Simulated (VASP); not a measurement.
# Ge in VASP: notebook, part 2 of 2

VASP 6.6.1.

**4. Electric field gradients, PBEsol (equal xx and yy strain of -2 %)**

INCAR reads:

```
ALGO = Normal
EDIFF = 1E-8
ENCUT = 520
GGA = PS
ISIF = 2
ISMEAR = -1
LASPH = True
LCHARG = False
LEFG = True
LREAL = False
LWAVE = False
NBANDS = 21
NELM = 80
PREC = Accurate
SIGMA = 0.05
```

KPOINTS reads:

```
k-points
0
Gamma
  11 11 11
```

POSCAR reads:

```
Ge
1.0
    0.0000000000      2.7721946000      2.8287700000
    2.7721946000      0.0000000000      2.8287700000
    2.7721946000      2.7721946000      0.0000000000
Ge
2
Direct
    0.5000000000      0.5000000000      0.5000000000
    0.7500000000      0.7500000000      0.7500000000
```

Potentials or basis: VASP PAW PBE potentials, release 64 (Ge_d).

Command:

```bash
$ cat potpaw_PBE.64/Ge_d/POTCAR > POTCAR
$ mpirun -np 1 vasp_std > vasp.out
```

OUTCAR:

```text
EDIFF = 1E-8
   ENCUT = 520
   GGA = PS
   ISIF = 2
   ISMEAR = -1
   LASPH = True
   LREAL = False
   NELM = 80
   PREC = Accurate

 ion  position               nearest neighbor table
   1  0.500  0.500  0.500-   2 2.42   2 2.42   2 2.42   2 2.42
   2  0.750  0.750  0.750-   1 2.42   1 2.42   1 2.42   1 2.42

  LATTYP: Found a body centered tetragonal cell.
 ALAT       =     3.9204752009
 C/A-ratio  =     1.4430750636

  Lattice vectors:

 A1 = (  -2.7721946000,   0.0000000000,   2.8287700000)
 A2 = (   2.7721946000,   0.0000000000,   2.8287700000)
 A3 = (   0.0000000000,   2.7721946000,  -2.8287700000)

Analysis of symmetry for initial positions (statically):
=====================================================================
 Subroutine PRICEL returns:
 Original cell was already a primitive cell.

 Routine SETGRP: Setting up the symmetry group for a
 body centered tetragonal supercell.

[... 767 lines left out ...]
      direct lattice vectors                 reciprocal lattice vectors
     0.000000000  2.772194600  2.828770000    -0.180362519  0.180362519  0.176755268
     2.772194600  0.000000000  2.828770000     0.180362519 -0.180362519  0.176755268
     2.772194600  2.772194600  0.000000000     0.180362519  0.180362519 -0.176755268

 POSITION                                       TOTAL-FORCE (eV/Angst)
 -----------------------------------------------------------------------------------
      2.77219      2.77219      2.82877         0.000000      0.000000      0.000000
      4.15829      4.15829      4.24315        -0.000000     -0.000000     -0.000000
 -----------------------------------------------------------------------------------
    total drift:                                0.000000     -0.000000     -0.000000

  FREE ENERGIE OF THE ION-ELECTRON SYSTEM (eV)
  ---------------------------------------------------
  free  energy   TOTEN  =        -9.8457245477 eV

  energy  without entropy=       -9.8454413988  energy(sigma->0) =       -9.84558297

 Electric field gradients (V/A^2)
---------------------------------------------------------------------
 ion       V_xx      V_yy      V_zz      V_xy      V_xz      V_yz
---------------------------------------------------------------------
   1       0.137     0.137    -0.274     0.001     0.001     0.001
   2       0.137     0.137    -0.274     0.001     0.001     0.001
---------------------------------------------------------------------

 Electric field gradients after diagonalization (V/A^2)
 (convention: |V_zz| > |V_xx| > |V_yy|)
----------------------------------------------------------------------
 ion       V_xx      V_yy      V_zz     asymmetry (V_yy - V_xx)/ V_zz
----------------------------------------------------------------------
   1       0.138     0.136    -0.274       0.007
   2       0.138     0.136    -0.274       0.007
----------------------------------------------------------------------

           NMR quadrupolar parameters

 Cq : quadrupolar parameter    Cq=e*Q*V_zz/h
 eta: asymmetry parameters     (V_yy - V_xx)/ V_zz
 Q  : nuclear electric quadrupole moment in mb (millibarn)
----------------------------------------------------------------------
 ion       Cq(MHz)       eta       Q (mb)
----------------------------------------------------------------------
   1      -0.001       0.007       1.000
   2      -0.001       0.007       1.000
----------------------------------------------------------------------
```

OSZICAR:

```text
N       E                     dE             d eps       ncg     rms          rms(c)
DAV:   1     0.191449640624E+03    0.19145E+03   -0.14527E+04  5954   0.368E+03
DAV:   2     0.177582074358E+02   -0.17369E+03   -0.16792E+03  5302   0.618E+02
DAV:   3    -0.912782752393E+01   -0.26886E+02   -0.26721E+02  6042   0.143E+02
DAV:   4    -0.100027135536E+02   -0.87489E+00   -0.87445E+00  5972   0.306E+01
DAV:   5    -0.100166451824E+02   -0.13932E-01   -0.13931E-01  6067   0.425E+00    0.345E+00
DAV:   6    -0.989983188545E+01    0.11681E+00   -0.38882E-02  6945   0.224E+00    0.196E+00
DAV:   7    -0.984453124497E+01    0.55301E-01   -0.65791E-02  5684   0.245E+00    0.160E-01
DAV:   8    -0.984561966487E+01   -0.10884E-02   -0.71984E-03  6142   0.115E+00    0.514E-02
DAV:   9    -0.984571319794E+01   -0.93533E-04   -0.22251E-04  6195   0.210E-01    0.104E-02
DAV:  10    -0.984572391201E+01   -0.10714E-04   -0.16515E-05  6855   0.353E-02    0.552E-03
DAV:  11    -0.984572500438E+01   -0.10924E-05   -0.42541E-06  7240   0.324E-02    0.137E-03
DAV:  12    -0.984572459631E+01    0.40807E-06   -0.74676E-07  7230   0.170E-02    0.306E-04
DAV:  13    -0.984572457446E+01    0.21842E-07   -0.16056E-08  4938   0.123E-03    0.146E-04
DAV:  14    -0.984572454551E+01    0.28957E-07   -0.54171E-09  3581   0.142E-03    0.292E-05
DAV:  15    -0.984572454768E+01   -0.21755E-08   -0.80435E-10  3126   0.380E-04
   1 F= -.98457245E+01 E0= -.98455830E+01  d E =-.283149E-03
```

stdout:

```text
POSCAR found type information on POSCAR Ge
 POSCAR found :  1 types and       2 ions
 scaLAPACK will be used
 -----------------------------------------------------------------------------
|                                                                             |
|                                                                             |
|     You enforced a specific xc type in the INCAR file but a different       |
|     I HOPE YOU KNOW WHAT YOU ARE DOING!                                     |
|                                                                             |
 -----------------------------------------------------------------------------

 LDA part: xc-table for (Slater+PW92), standard interpolation
 POSCAR, INCAR and KPOINTS ok, starting setup
 FFT: planning ... GRIDC
 FFT: planning ... GRID_SOFT
 FFT: planning ... GRID
 WAVECAR not read
 entering main loop
ion   1

ion   2
```

Wall time 1.7 min (1 thread of Intel Xeon Platinum 8488C (Sapphire Rapids), shared host); peak memory 0.23 GiB.

Results:

| Property | Result |
| --- | --- |
| Free energy | -9.8457 eV |
| Pressure | 3.7 GPa |
| Band gap on the k mesh | 0.20 eV (least direct gap 0.31 eV) |
| Largest electric field gradient by atom | Ge -0.27 V/Å² |

Stress tensor (GPa, compression positive):
```
4.22 0.00 0.00
0.00 4.22 0.00
0.00 0.00 2.65
```

Caveat: the cell differs from its parent crystal (equal xx and yy strain of -2 %); the cell stands under pressure; without QUAD_EFG the Cq values of the log hold for a quadrupole moment of 1 mb, not for the nuclei; the PAW data sets were made with another functional, which shifts forces and pressure a little. A k mesh can miss the band edges.

**5. Electric field gradients, PBEsol (equal xx and yy strain of +2 %)**

INCAR reads:

```
ALGO = Normal
EDIFF = 1E-8
ENCUT = 410
GGA = PS
GGA_COMPAT = F
ISIF = 2
ISMEAR = -1
LASPH = T
LCHARG = F
LEFG = T
LREAL = F
LWAVE = F
NBANDS = 21
NELM = 120
PREC = Accurate
SIGMA = 0.05
```

KPOINTS is that of step 4.

POSCAR reads:

```
Ge
1.0
    0.0000000000      2.8853454000      2.8287700000
    2.8853454000      0.0000000000      2.8287700000
    2.8853454000      2.8853454000      0.0000000000
Ge
2
Direct
    0.5000000000      0.5000000000      0.5000000000
    0.7500000000      0.7500000000      0.7500000000
```

Potentials or basis: VASP PAW PBE potentials, release 64 (Ge_d).

Command:

```bash
$ cat potpaw_PBE.64/Ge_d/POTCAR > POTCAR
$ mpirun -np 1 vasp_std > vasp.out
```

OUTCAR:

```text
EDIFF = 1E-8
   ENCUT = 410
   GGA = PS
   ISIF = 2
   ISMEAR = -1
   LASPH = T
   LREAL = F
   NELM = 120
   PREC = Accurate

 ion  position               nearest neighbor table
   1  0.500  0.500  0.500-   2 2.48   2 2.48   2 2.48   2 2.48
   2  0.750  0.750  0.750-   1 2.48   1 2.48   1 2.48   1 2.48

  LATTYP: Found a body centered tetragonal cell.
 ALAT       =     4.0804945968
 C/A-ratio  =     1.3864838847

  Lattice vectors:

 A1 = (   0.0000000000,  -2.8853454000,  -2.8287700000)
 A2 = (   0.0000000000,   2.8853454000,  -2.8287700000)
[... 789 lines left out ...]
  ---------------------------------------------------
  free  energy   TOTEN  =        -9.8611677018 eV

  energy  without entropy=       -9.8601784833  energy(sigma->0) =       -9.86067309

 Electric field gradients (V/A^2)
---------------------------------------------------------------------
 ion       V_xx      V_yy      V_zz      V_xy      V_xz      V_yz
---------------------------------------------------------------------
   1      -0.623    -0.623     1.246    -0.004    -0.006    -0.006
   2      -0.623    -0.623     1.246    -0.004    -0.006    -0.006
---------------------------------------------------------------------

 Electric field gradients after diagonalization (V/A^2)
 (convention: |V_zz| > |V_xx| > |V_yy|)
----------------------------------------------------------------------
 ion       V_xx      V_yy      V_zz     asymmetry (V_yy - V_xx)/ V_zz
----------------------------------------------------------------------
   1      -0.626    -0.619     1.246       0.006
   2      -0.626    -0.619     1.246       0.006
----------------------------------------------------------------------

           NMR quadrupolar parameters

 Cq : quadrupolar parameter    Cq=e*Q*V_zz/h
 eta: asymmetry parameters     (V_yy - V_xx)/ V_zz
 Q  : nuclear electric quadrupole moment in mb (millibarn)
----------------------------------------------------------------------
 ion       Cq(MHz)       eta       Q (mb)
----------------------------------------------------------------------
   1       0.003       0.006       1.000
   2       0.003       0.006       1.000
----------------------------------------------------------------------
```

stdout:

```text
POSCAR found type information on POSCAR Ge
 POSCAR found :  1 types and       2 ions
 scaLAPACK will be used
 -----------------------------------------------------------------------------
|                                                                             |
|                                                                             |
|     You enforced a specific xc type in the INCAR file but a different       |
|     I HOPE YOU KNOW WHAT YOU ARE DOING!                                     |
|                                                                             |
 -----------------------------------------------------------------------------

 LDA part: xc-table for (Slater+PW92), standard interpolation
 POSCAR, INCAR and KPOINTS ok, starting setup
 FFT: planning ... GRIDC
 FFT: planning ... GRID_SOFT
 FFT: planning ... GRID
 WAVECAR not read
 entering main loop
ion   1

ion   2
```

It took 1.8 min on 1 thread of Intel Xeon 8481C, shared host; peak memory 0.2 GiB.

What came out:

| Item | Value |
| --- | --- |
| Free energy | -9.8612 eV |
| Pressure | -2.3 GPa |
| Band gap on the k mesh | 0.07 eV (least direct gap 0.15 eV) |
| Largest electric field gradient by atom | Ge +1.2 V/Å² |

Stress tensor (GPa, compression positive):
```
-2.73  0.00  0.00
 0.00 -2.73  0.00
 0.00  0.00 -1.42
```

Electric field gradients, principal values (V/Å²):
| atom | least | middle | greatest (by size) |
| --- | --- | --- | --- |
| 1 Ge | -0.619 | -0.626 | 1.246 |
| 2 Ge | -0.619 | -0.626 | 1.246 |

Caveat: the cell differs from its parent crystal (equal xx and yy strain of +2 %); without QUAD_EFG the Cq values of the log hold for a quadrupole moment of 1 mb, not for the nuclei; the PAW data sets were made with another functional, which shifts forces and pressure a little. A k mesh can miss the band edges.

**6. Overview**

```csv
cell,cutoff (eV),gap on the mesh (eV),pressure (GPa),largest force (eV/Å)
"a = 4.021 Å, angles 59.3°, 2 atoms",520,none,0.6,0.14
"a = 4.041 Å, angles 58.7°, 2 atoms",520,none,0.7,0.27
"a = 3.961, b = 3.961, c = 3.920 Å, angles 60.3, 60.3, 59.3°, 2 atoms",520,0.20,3.7,-
"a = 4.041, b = 4.041, c = 4.080 Å, angles 59.7, 59.7, 60.7°, 2 atoms",410,0.07,-2.3,-
```

Alike in all rows: task electric field gradients; level PBEsol; potentials or basis VASP PAW PBE potentials, release 64 (Ge_d); no spin polarisation; k mesh 11 × 11 × 11; smearing fermi-dirac 0.05 eV.

Caveats: the PAW data sets were made with another functional, which shifts forces and pressure a little; semilocal functionals underestimate gaps, and a narrow one can read as zero (at least some runs); the cell stands under pressure (at least some runs).

Total energies depend on the potentials used, so only differences within one code and one set of settings carry meaning.
